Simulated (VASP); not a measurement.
**SiW3: single point with PBE**

SiW3:

```
Si W
1.0
    -2.60377    2.60377    2.60377
     2.60377   -2.60377    2.60377
     2.60377    2.60377   -2.60377
Si W
1 3
Direct
  0.00960 0.00960 0.00000
  0.50000 0.50000 0.00000
  0.50000 0.00000 0.50000
  0.00000 0.50000 0.50000
```

This cell differs from its parent crystal: all Si atoms moved -0.050 Å, as atom 1 towards its neighbour atom 2 (W) at 2.604 Å.

| Item | Value |
| --- | --- |
| Program | VASP 6.6.1 |
| Task | single point |
| Functional | PBE |
| Potentials or basis | VASP PAW PBE potentials, release 64 (Si, W_sv) |
| Cutoff | 520 eV |
| k mesh | 14 × 14 × 14 |
| Occupations | gaussian, width 0.15 eV |
| Spin | no spin polarisation |
| Dipole correction | no |
| Further INCAR settings | ALGO = Fast; EDIFF = 1e-07; NBANDS = 31 |

| Item | Value |
| --- | --- |
| Pressure | 0.4 GPa |
| Largest force | 0.405 eV/Å |
| Band gap on the k mesh | zero (bands 23 and 24 overlap by 1.73 eV) |

Forces on the atoms (eV/Å):
```
Si   0.000  0.000 -0.246
W    0.000  0.000  0.405
W    0.000  0.000 -0.080
W    0.000  0.000 -0.080
```

Stress tensor (GPa, compression positive):
```
0.35 0.00 0.00
0.00 0.35 0.00
0.00 0.00 0.64
```

Levels at points of the mesh, in eV from the Fermi level:
```
           k point  band 19  band 20  band 21  band 22  band 23  band 24  band 25  band 26  band 27  band 28
(0.00, 0.00, 0.00)    -3.80    -0.37    -0.33    -0.33     0.42     0.46     1.93     1.93     1.93     3.75
(0.50, 0.00, 0.00)    -1.84    -1.71    -1.07    -0.47    -0.41    -0.38    -0.19     0.75     1.76     1.84
(0.00, 0.00, 0.50)    -1.84    -1.71    -1.07    -0.47    -0.41    -0.39    -0.20     0.76     1.72     1.77
(0.50, 0.50, 0.50)    -3.01    -2.74    -2.73    -2.73     0.01     0.01     1.14     1.14     1.14     3.55
```

Run time: 11 min on 1 thread of Intel Xeon 6975P-C, on a shared host, peak memory 0.53 GiB.

Caveat: the cell differs from its parent crystal (all Si atoms moved -0.050 Å, as atom 1 towards its neighbour atom 2 (W) at 2.604 Å); spin-orbit coupling is left out, which moves the levels of the heavy elements.
